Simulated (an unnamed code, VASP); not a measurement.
## TiAl3: VASP beside the unnamed code

File INCAR:

```
PREC = Accurate
ENCUT = 520
EDIFF = 1E-6
ISMEAR = 0
SIGMA = 0.15
LREAL = False
LASPH = True
NELM = 80
ALGO = Fast
ISIF = 2
LWAVE = False
LCHARG = False
GGA = PS
NBANDS = 18
```

KPOINTS

```
Automatic mesh
0
Gamma
  12 12 12
```

POSCAR

```
TiAl3
1.0
    3.8298944658      0.0000000000      0.0000000000
    0.0000000000      3.8298944658      0.0000000000
    0.0000000000      0.0000000000      4.0667951544
Ti Al
1 3
Direct
    0.0000000000      0.0000000000      0.0000000000
    0.5000000000      0.5000000000      0.0000000000
    0.5000000000      0.0000000000      0.5000000000
    0.0000000000      0.5000000000      0.5000000000
```

Input for the unnamed code:

```yaml
crystal:
  lattice:
    - [3.8298944658, 0.0, 0.0]
    - [0.0, 3.8298944658, 0.0]
    - [0.0, 0.0, 4.0667951544]
  atoms:
    - { symbol: Ti, position: [0.0, 0.0, 0.0] }
    - { symbol: Al, position: [0.5, 0.5, 0.0] }
    - { symbol: Al, position: [0.5, 0.0, 0.5] }
    - { symbol: Al, position: [0.0, 0.5, 0.5] }
basis:
  ecutwfc: 420
kpoints:
  mp_grid: { grid: [12, 12, 12] }
hamiltonian:
  xc: pbesol
scf:
  occupations: { method: gaussian, width: 0.15 }
output:
  forces: true
  stress: true
  eigenvalues: true
```

Change from the starting cell: strain -0.030 along x and y, +0.030 along z, atoms carried along.

Alike in both runs: task single point; functional PBEsol; k mesh 12 × 12 × 12; occupations gaussian, width 0.15 eV; no spin polarisation.

```csv
,VASP,unnamed code
version,VASP 6.6.1,unnamed code
potentials or method,"VASP PAW PBE potentials, release 64 (Ti_sv, Al)","scalar-relativistic, plane waves, PAW"
plane-wave cutoff (eV),520,420
valence electrons in the cell,21,21
```

The unnamed code gave:

```
gap on the k mesh at the Fermi level (eV)                     : none
pressure (GPa)                                                : 4.1
traceless stress, the component that is largest in VASP (GPa) : -5.43
```

**Question.** Estimate VASP's values.

**Answer.** gap on the k mesh at the Fermi level (eV): none; pressure (GPa): 4.2; traceless stress, the component that is largest in VASP (GPa): -5.45.

VASP's potentials were made for PBE, not for PBEsol. A gap of «none» marks a metal or a gap that the smearing closes. With one functional, cell and mesh, what is left measures potentials, basis and numerics.

How long it took:

- unnamed code: 3.9 s of wall time on 2 threads of an Arm Neoverse V2, started by `dft run input.yaml --threads 2 --pin off --max-ram 5120MiB --backend cpu --events-out ev --progress --plain --runs-dir out`.

Each run was timed once on a host shared with other jobs, which can slow it. A time includes anything else that the run computed. The unnamed code was a development build.
